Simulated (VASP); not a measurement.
# CdS (P6_3mc) in VASP: further runs

The runs below take CdS through single point, with r2SCAN, HSE06.

All numbers are computed with VASP 6.6.1; they aren't measurements. Logs are shortened: lines on timing, memory, paths and dates and some standing lists are left out, and cuts for length are marked.

### Step 1. The cell of the first run

The structure is hexagonal, space group P6_3mc (No. 186). Conventional cell: a = 4.165 Å, b = 4.165 Å, c = 6.969 Å, α = 90.00°, β = 90.00°, γ = 120.00°. Within 3.4 Å of Cd (site symmetry 3m) lie 4 S at 2.57 to 2.58 Å. Within 3.4 Å of S (site symmetry 3m) lie 4 Cd at 2.57 to 2.58 Å.

### Step 2. Single point, r2SCAN (uniaxial z strain +3.0%)

POSCAR reads:

```
CdS
1.0
    4.1646012827      0.0000000000      0.0000000000
   -2.0823006414      3.6066505075      0.0000000000
    0.0000000000      0.0000000000      6.9689908047
Cd S
2 2
Direct
    0.3333333333      0.6666666667      0.0020941798
    0.6666666667      0.3333333333      0.5020941798
    0.3333333333      0.6666666667      0.3729058202
    0.6666666667      0.3333333333      0.8729058202
```

INCAR.step1 reads:

```
SYSTEM = CdS
PREC = Accurate
ENCUT = 520
ISMEAR = 0
SIGMA = 0.01
LREAL = .FALSE.
LASPH = .TRUE.
NELM = 60
NBANDS = 26
GGA = PE
ALGO = Normal
EDIFF = 1E-4
LWAVE = .TRUE.
LCHARG = .FALSE.
```

INCAR.step2 reads:

```
SYSTEM = CdS
PREC = Accurate
ENCUT = 520
EDIFF = 1E-6
ISMEAR = 0
SIGMA = 0.01
LREAL = .FALSE.
LASPH = .TRUE.
NELM = 60
ALGO = Normal
ISIF = 2
LWAVE = .FALSE.
LCHARG = .TRUE.
METAGGA = R2SCAN
LMIXTAU = .TRUE.
LELF = .TRUE.
LVHAR = .TRUE.
NBANDS = 26
ISTART = 1
```

KPOINTS reads:

```
regular mesh
0
G
  12 12 4
  0 0 0
```

Potentials or basis: VASP PAW PBE potentials, release 64 (Cd, S).

Started as:

```sh
> cat potpaw_PBE.64/Cd/POTCAR potpaw_PBE.64/S/POTCAR > POTCAR
> cp INCAR.step1 INCAR
> mpirun -np 1 vasp_std > vasp.out
> cp INCAR.step2 INCAR
> mpirun -np 1 vasp_std > vasp.out
```

OUTCAR:

```text
SYSTEM = CdS
   PREC = Accurate
   ENCUT = 520
   EDIFF = 1E-6
   ISMEAR = 0
   LREAL = .FALSE.
   LASPH = .TRUE.
   NELM = 60
   ISIF = 2
   METAGGA = R2SCAN
   ISTART = 1

 ion  position               nearest neighbor table
   1  0.333  0.667  0.002-   4 2.57   4 2.57   4 2.57   3 2.58
   2  0.667  0.333  0.502-   3 2.57   3 2.57   3 2.57   4 2.58
   3  0.333  0.667  0.373-   2 2.57   2 2.57   2 2.57   1 2.58
   4  0.667  0.333  0.873-   1 2.57   1 2.57   1 2.57   2 2.58

  LATTYP: Found a hexagonal cell.
 ALAT       =     4.1646012827
 C/A-ratio  =     1.6733872781

  Lattice vectors:

 A1 = (   4.1646012827,   0.0000000000,   0.0000000000)
 A2 = (  -2.0823006414,   3.6066505075,   0.0000000000)
 A3 = (   0.0000000000,   0.0000000000,   6.9689908047)

Analysis of symmetry for initial positions (statically):
=====================================================================
 Subroutine PRICEL returns:
 Original cell was already a primitive cell.

 Routine SETGRP: Setting up the symmetry group for a
 hexagonal supercell.

 Subroutine GETGRP returns: Found 12 space group operations
 (whereof  6 operations were pure point group operations)
 out of a pool of 24 trial point group operations.

The static configuration has the point symmetry C_3v.
 The point group associated with its full space group is C_6v.

Analysis of symmetry for dynamics (positions and initial velocities):
=====================================================================
 Subroutine PRICEL returns:
 Original cell was already a primitive cell.

 Routine SETGRP: Setting up the symmetry group for a
 hexagonal supercell.

 Subroutine GETGRP returns: Found 12 space group operations
 (whereof  6 operations were pure point group operations)
 out of a pool of 24 trial point group operations.

The dynamic configuration has the point symmetry C_3v.
 The point group associated with its full space group is C_6v.

 Subroutine INISYM returns: Found 12 space group operations
 (whereof  6 operations are pure point group operations),
 and found     1 'primitive' translations

----------------------------------------------------------------------------------------

                                     Primitive cell

  volume of cell :     104.6761

  direct lattice vectors                    reciprocal lattice vectors
     4.164601283  0.000000000  0.000000000     0.240119025  0.138632784  0.000000000
    -2.082300641  3.606650507  0.000000000     0.000000000  0.277265568  0.000000000
     0.000000000  0.000000000  6.968990805     0.000000000  0.000000000  0.143492799

  length of vectors
     4.164601283  4.164601283  6.968990805     0.277265568  0.277265568  0.143492799

  position of ions in fractional coordinates (direct lattice)
     0.333333333  0.666666667  0.002094180
     0.666666667  0.333333333  0.502094180
     0.333333333  0.666666667  0.372905820
     0.666666667  0.333333333  0.872905820

  ion indices of the primitive-cell ions
   primitive index   ion index
                 1           1
                 2           2
                 3           3
                 4           4

----------------------------------------------------------------------------------------

 KPOINTS: regular mesh

Automatic generation of k-mesh.
 Grid dimensions read from file:
 generate k-points for:   12   12    4

 Generating k-lattice:

  Cartesian coordinates                     Fractional coordinates (reciprocal lattice)
     0.020009919  0.011552732  0.000000000     0.083333333  0.000000000  0.000000000
     0.000000000  0.023105464  0.000000000     0.000000000  0.083333333  0.000000000
     0.000000000  0.000000000  0.035873200     0.000000000  0.000000000  0.250000000

  Length of vectors
     0.023105464  0.023105464  0.035873200

  Shift w.r.t. Gamma in fractional coordinates (k-lattice)
     0.000000000  0.000000000  0.000000000

 Subroutine IBZKPT returns following result:
 ===========================================

 Found     57 irreducible k-points:

 Following reciprocal coordinates:
            Coordinates               Weight
  0.000000  0.000000  0.000000      1.000000
  0.083333 -0.000000  0.000000      6.000000
  0.166667 -0.000000  0.000000      6.000000
  0.250000  0.000000  0.000000      6.000000
  0.333333 -0.000000  0.000000      6.000000
  0.416667 -0.000000  0.000000      6.000000
[... 16 lines left out ...]
  0.250000  0.000000  0.250000     12.000000
  0.333333 -0.000000  0.250000     12.000000
 [... further k-points ...]
   k-points           NKPTS =     57   k-points in BZ     NKDIM =     57   number of bands    NBANDS=     26
   number of dos      NEDOS =    301   number of ions     NIONS =      4
   total plane-waves  NPLWV =  55296
   dimension x,y,z NGX =    32 NGY =   32 NGZ =   54
   dimension x,y,z NGXF=    64 NGYF=   64 NGZF=  108
   ions per type =               2   2
   NGX,Y,Z   is equivalent  to a cutoff of  12.77, 12.77, 12.88 a.u.
[... 59 lines left out ...]

 E-fermi :   0.7370     XC(G=0):  -9.4670

 val. band max:        0.6394706700   @ k =   0.0000   0.0000   0.0000
 cond. band min:       2.1281673604   @ k =   0.0000   0.0000   0.0000
 fundamental gap:      1.4886966904
 Fermi energy:         0.7370444073

 k-point     1 :       0.0000    0.0000    0.0000
  band No.  band energies     occupation
      1     -11.9481      2.00000
      2     -11.5773      2.00000
      3      -7.1785      2.00000
      4      -7.1609      2.00000
      5      -7.1609      2.00000
      6      -7.0819      2.00000
[... 18 lines left out ...]
     25       8.7908      0.00000
     26       8.7908      0.00000

 k-point     2 :       0.0833   -0.0000    0.0000
  band No.  band energies     occupation
      1     -11.9250      2.00000
      2     -11.5663      2.00000
      3      -7.1690      2.00000
      4      -7.1514      2.00000
      5      -7.1433      2.00000
      6      -7.0706      2.00000
[... 18 lines left out ...]
     25       8.6172      0.00000
     26       8.9386      0.00000

 k-point     3 :       0.1667   -0.0000    0.0000
  band No.  band energies     occupation
      1     -11.8609      2.00000
      2     -11.5372      2.00000
      3      -7.1442      2.00000
      4      -7.1269      2.00000
      5      -7.0897      2.00000
      6      -7.0347      2.00000
[... 18 lines left out ...]
     25       8.5373      0.00000
     26       9.3471      0.00000

 k-point     4 :       0.2500    0.0000    0.0000
  band No.  band energies     occupation
      1     -11.7700      2.00000
      2     -11.5000      2.00000
      3      -7.1143      2.00000
      4      -7.0978      2.00000
      5      -7.0159      2.00000
      6      -6.9842      2.00000
[... 18 lines left out ...]
     25       9.0897      0.00000
     26       9.3505      0.00000

 k-point     5 :       0.3333   -0.0000    0.0000
  band No.  band energies     occupation
      1     -11.6737      2.00000
      2     -11.4680      2.00000
      3      -7.0894      2.00000
      4      -7.0749      2.00000
      5      -6.9572      2.00000
      6      -6.9367      2.00000
[... 18 lines left out ...]
     25       9.2408      0.00000
     26       9.9196      0.00000

 k-point     6 :       0.4167   -0.0000    0.0000
  band No.  band energies     occupation
      1     -11.5962      2.00000
      2     -11.4516      2.00000
      3      -7.0753      2.00000
      4      -7.0624      2.00000
      5      -6.9109      2.00000
      6      -6.9039      2.00000
[... 427 lines left out ...]
 k-point    21 :       0.0833   -0.0000    0.2500
  band No.  band energies     occupation
      1     -11.8717      2.00000
      2     -11.6175      2.00000
      3      -7.1429      2.00000
      4      -7.1412      2.00000
      5      -7.1113      2.00000
      6      -7.0837      2.00000
[... 18 lines left out ...]
     25       8.5737      0.00000
     26       8.6621      0.00000

 k-point    22 :       0.1667   -0.0000    0.2500
  band No.  band energies     occupation
      1     -11.8121      2.00000
      2     -11.5827      2.00000
      3      -7.1214      2.00000
      4      -7.1145      2.00000
      5      -7.0696      2.00000
      6      -7.0482      2.00000
[... 18 lines left out ...]
     25       8.6180      0.00000
     26       9.0569      0.00000

 k-point    23 :       0.2500    0.0000    0.2500
  band No.  band energies     occupation
      1     -11.7284      2.00000
      2     -11.5371      2.00000
      3      -7.0974      2.00000
      4      -7.0817      2.00000
      5      -7.0235      2.00000
      6      -7.0012      2.00000
[... 18 lines left out ...]
     25       8.7573      0.00000
     26       9.6187      0.00000

 k-point    24 :       0.3333   -0.0000    0.2500
  band No.  band energies     occupation
      1     -11.6409      2.00000
      2     -11.4952      2.00000
      3      -7.0791      2.00000
      4      -7.0543      2.00000
      5      -6.9839      2.00000
      6      -6.9561      2.00000
[... 18 lines left out ...]
     25       8.8429      0.00000
     26      10.2238      0.00000

 [... further k-points ...]
[... 5 lines left out ...]
  --------------------------------------------------------------------------------------
  -------------------------------------------------------------------------------------
  Total       -0.6110214     -0.6110214     -1.6089787      0.0000000      0.0000000      0.0000000
  in kB       -9.3523264     -9.3523264    -24.6271127      0.0000000      0.0000000      0.0000000
  external PRESSURE =     -14.4439219 kB  Pullay stress =       0.0000000 kB

 VOLUME and BASIS-vectors are now :
 -----------------------------------------------------------------------------
  energy-cutoff  :      520.00
  volume of cell :      104.68
      direct lattice vectors                 reciprocal lattice vectors
     4.164601283  0.000000000  0.000000000     0.240119025  0.138632784  0.000000000
    -2.082300641  3.606650507  0.000000000     0.000000000  0.277265568  0.000000000
     0.000000000  0.000000000  6.968990805     0.000000000  0.000000000  0.143492799

 POSITION                                       TOTAL-FORCE (eV/Angst)
 -----------------------------------------------------------------------------------
     -0.00000      2.40443      0.01459         0.000000     -0.000000      0.001643
      2.08230      1.20222      3.49909        -0.000000      0.000000      0.001643
     -0.00000      2.40443      2.59878        -0.000000      0.000000     -0.001643
      2.08230      1.20222      6.08327        -0.000000      0.000000     -0.001643
 -----------------------------------------------------------------------------------
    total drift:                               -0.000000      0.000000      0.004727

  FREE ENERGIE OF THE ION-ELECTRON SYSTEM (eV)
  ---------------------------------------------------
  free  energy   TOTEN  =       -59.3623178279 eV

  energy  without entropy=      -59.3623178279  energy(sigma->0) =      -59.36231783
```

Run time: 3.4 min. Hardware: 1 thread of Intel Xeon 6975P-C (Granite Rapids), shared host; peak memory 0.32 GiB.

What came out:

| Quantity | Value |
| --- | --- |
| Free energy | -59.3623 eV |
| Pressure | -1.4 GPa |
| Band gap on the k mesh | 1.49 eV |

Levels at points of the mesh, in eV from the valence-band top:
```csv
k point,band 14,band 15,band 16,band 17,band 18,band 19,band 20,band 21,band 22,band 23
"(0.00, 0.00, 0.00)",-0.67,-0.67,-0.14,0.00,0.00,1.49,3.35,7.03,7.09,7.09
"(0.50, 0.00, 0.00)",-3.37,-2.54,-1.71,-1.28,-0.70,4.00,4.34,5.28,6.53,7.42
"(0.00, 0.00, 0.50)",-2.47,-0.35,-0.35,-0.35,-0.35,3.21,3.21,6.47,6.47,7.43
"(0.50, 0.00, 0.50)",-3.94,-1.36,-1.36,-1.23,-1.23,3.74,3.74,5.75,5.75,8.19
```

Caveat: the cell differs from its parent crystal (uniaxial z strain +3.0%); the PAW data sets were made with another functional, which shifts forces and pressure a little. A k mesh can miss the band edges.

### Step 3. Single point, r2SCAN (uniaxial z strain +4.0%)

POSCAR reads:

```
CdS
1.0
    4.1646012827      0.0000000000      0.0000000000
   -2.0823006414      3.6066505075      0.0000000000
    0.0000000000      0.0000000000      7.0366509096
Cd S
2 2
Direct
    0.3333333333      0.6666666667      0.0028842778
    0.6666666667      0.3333333333      0.5028842778
    0.3333333333      0.6666666667      0.3721157222
    0.6666666667      0.3333333333      0.8721157222
```

INCAR.step1 reads:

```
SYSTEM = CdS
  ALGO = Normal
  EDIFF = 1E-4
  ENCUT = 520
  GGA = PE
  ISMEAR = 0
  LASPH = .TRUE.
  LCHARG = .FALSE.
  LREAL = .FALSE.
  LWAVE = .TRUE.
  NBANDS = 26
  NELM = 60
  PREC = Accurate
  SIGMA = 0.01
```

INCAR.step2 reads:

```
SYSTEM = CdS
  ALGO = Normal
  EDIFF = 1E-7
  ENCUT = 520
  ISIF = 2
  ISMEAR = 0
  ISTART = 1
  LASPH = .TRUE.
  LCHARG = .FALSE.
  LMIXTAU = .TRUE.
  LREAL = .FALSE.
  LWAVE = .FALSE.
  METAGGA = R2SCAN
  NBANDS = 26
  NELM = 60
  PREC = Accurate
  SIGMA = 0.01
```

KPOINTS reads:

```
k-points
0
G
  12 12 4
  0 0 0
```

Potentials or basis: VASP PAW PBE potentials, release 64 (Cd, S).

Started as:

```sh
> cat potpaw_PBE.64/Cd/POTCAR potpaw_PBE.64/S/POTCAR > POTCAR
> cp INCAR.step1 INCAR
> mpirun -np 1 vasp_std > vasp.out
> cp INCAR.step2 INCAR
> mpirun -np 1 vasp_std > vasp.out
```

It took 3.6 min on 1 thread of Intel Xeon 6975P-C (Granite Rapids), shared host; peak memory 0.32 GiB.

Results (log left out):

```yaml
Free_energy: -59.3440 eV
Pressure: -2.0 GPa
Largest_force: 0.003 eV/Å
Band_gap_on_the_k_mesh: 1.44 eV
```

Forces on the atoms (eV/Å):
```
Cd   0.000  0.000  0.003
Cd   0.000  0.000  0.003
S    0.000  0.000 -0.003
S    0.000  0.000 -0.003
```

Stress tensor (GPa, compression positive):
```
-1.27  0.00  0.00
 0.00 -1.27  0.00
 0.00  0.00 -3.36
```

Levels at points of the mesh, in eV from the valence-band top:
| k point | band 14 | band 15 | band 16 | band 17 | band 18 | band 19 | band 20 | band 21 | band 22 | band 23 |
| --- | --- | --- | --- | --- | --- | --- | --- | --- | --- | --- |
| (0.00, 0.00, 0.00) | -0.64 | -0.64 | -0.17 | 0.00 | 0.00 | 1.44 | 3.38 | 6.95 | 7.12 | 7.12 |
| (0.50, 0.00, 0.00) | -3.35 | -2.51 | -1.66 | -1.28 | -0.69 | 3.94 | 4.36 | 5.23 | 6.42 | 7.40 |
| (0.00, 0.00, 0.50) | -2.49 | -0.33 | -0.33 | -0.33 | -0.33 | 3.19 | 3.19 | 6.42 | 6.42 | 7.46 |
| (0.50, 0.00, 0.50) | -3.89 | -1.38 | -1.38 | -1.20 | -1.20 | 3.70 | 3.70 | 5.73 | 5.73 | 8.14 |

Caveat: the cell differs from its parent crystal (uniaxial z strain +4.0%); the PAW data sets were made with another functional, which shifts forces and pressure a little.

### Step 4. Single point, HSE06 (uniaxial z strain +2.0%)

POSCAR reads:

```
CdS
1.0
    4.1646012827      0.0000000000      0.0000000000
   -2.0823006414      3.6066505075      0.0000000000
    0.0000000000      0.0000000000      6.9013306998
Cd S
2 2
Direct
    0.3333333333      0.6666666667      0.0011599658
    0.6666666667      0.3333333333      0.5011599658
    0.3333333333      0.6666666667      0.3738400342
    0.6666666667      0.3333333333      0.8738400342
```

INCAR.step1 reads:

```
ALGO = Normal ; EDIFF = 1E-5
ENCUT = 520 ; GGA = PE
ISIF = 2 ; ISMEAR = 0
KPAR = 4 ; LASPH = T
LREAL = F ; LWAVE = T
NBANDS = 26 ; NELM = 80
PREC = Accurate ; SIGMA = 0.01
```

INCAR.step2 reads:

```
ALGO = Normal ; EDIFF = 1E-7
ENCUT = 520 ; GGA = PE
HFSCREEN = 0.2079 ; ISIF = 2
ISMEAR = 0 ; ISTART = 1
KPAR = 4 ; LASPH = T
LCHARG = T ; LHFCALC = T
LREAL = F ; LVHAR = T
LWAVE = F ; NBANDS = 26
NELM = 80 ; PREC = Accurate
PRECFOCK = Normal ; SIGMA = 0.01
```

KPOINTS reads:

```
k-points
0
Gamma
  6 6 4
```

Started as:

```sh
> cat potpaw_PBE.64/Cd/POTCAR potpaw_PBE.64/S/POTCAR > POTCAR
> cp INCAR.step1 INCAR
> mpirun -np 4 vasp_std > vasp.out
> cp INCAR.step2 INCAR
> mpirun -np 4 vasp_std > vasp.out
```

Run time: 51 min. Hardware: 4 MPI ranks of Intel Xeon Platinum 8488C (Sapphire Rapids), shared host; peak memory 0.4 GiB.

The run converged. Its results:

```
Free energy            : -15.2480 eV
Pressure               : -0.7 GPa
Largest force          : 0.004 eV/Å
Band gap on the k mesh : 2.10 eV
```

Forces on the atoms (eV/Å):
```
Cd   0.000  0.000 -0.004
Cd   0.000  0.000 -0.004
S    0.000  0.000  0.004
S    0.000  0.000  0.004
```

Stress tensor (GPa, compression positive):
```
-0.32  0.00  0.00
 0.00 -0.32  0.00
 0.00  0.00 -1.35
```

Levels at points of the mesh, in eV from the valence-band top:
| k point | band 14 | band 15 | band 16 | band 17 | band 18 | band 19 | band 20 | band 21 | band 22 | band 23 |
| --- | --- | --- | --- | --- | --- | --- | --- | --- | --- | --- |
| (0.00, 0.00, 0.00) | -0.73 | -0.73 | -0.10 | 0.00 | 0.00 | 2.10 | 3.93 | 7.69 | 7.69 | 7.75 |
| (0.50, 0.00, 0.00) | -3.59 | -2.68 | -1.84 | -1.33 | -0.75 | 4.71 | 4.97 | 5.99 | 7.40 | 8.12 |
| (0.00, 0.00, 0.50) | -2.58 | -0.38 | -0.38 | -0.38 | -0.38 | 3.85 | 3.85 | 7.20 | 7.20 | 8.04 |
| (0.50, 0.00, 0.50) | -4.21 | -1.40 | -1.40 | -1.32 | -1.32 | 4.42 | 4.42 | 6.44 | 6.44 | 8.99 |

Caveat: the cell differs from its parent crystal (uniaxial z strain +2.0%); the PAW data sets were made with another functional, which shifts forces and pressure a little.

### Step 5. The runs side by side

```tsv
level	cell	k mesh	grid for exact exchange (PRECFOCK)	share of exact exchange	screening parameter	gap on the mesh (eV)	pressure (GPa)
r2SCAN	a = 4.165, b = 4.165, c = 6.969 Å, angles 90.0, 90.0, 120.0°, 4 atoms, uniaxial z strain +3.0%	12 × 12 × 4	-	-	-	1.49	-1.4
r2SCAN	a = 4.165, b = 4.165, c = 7.037 Å, angles 90.0, 90.0, 120.0°, 4 atoms, uniaxial z strain +4.0%	12 × 12 × 4	-	-	-	1.44	-2.0
HSE06	a = 4.165, b = 4.165, c = 6.901 Å, angles 90.0, 90.0, 120.0°, 4 atoms, uniaxial z strain +2.0%	6 × 6 × 4	Normal	0.25	0.2079 1/Å	2.10	-0.7
```

Alike in all rows: task single point; potentials or basis VASP PAW PBE potentials, release 64 (Cd, S); no spin polarisation; cutoff (eV) 520; smearing gaussian 0.01 eV.

Caveats: the PAW data sets were made with another functional, which shifts forces and pressure a little.

Total energies depend on the potentials used, so only differences within one code and one set of settings carry meaning.
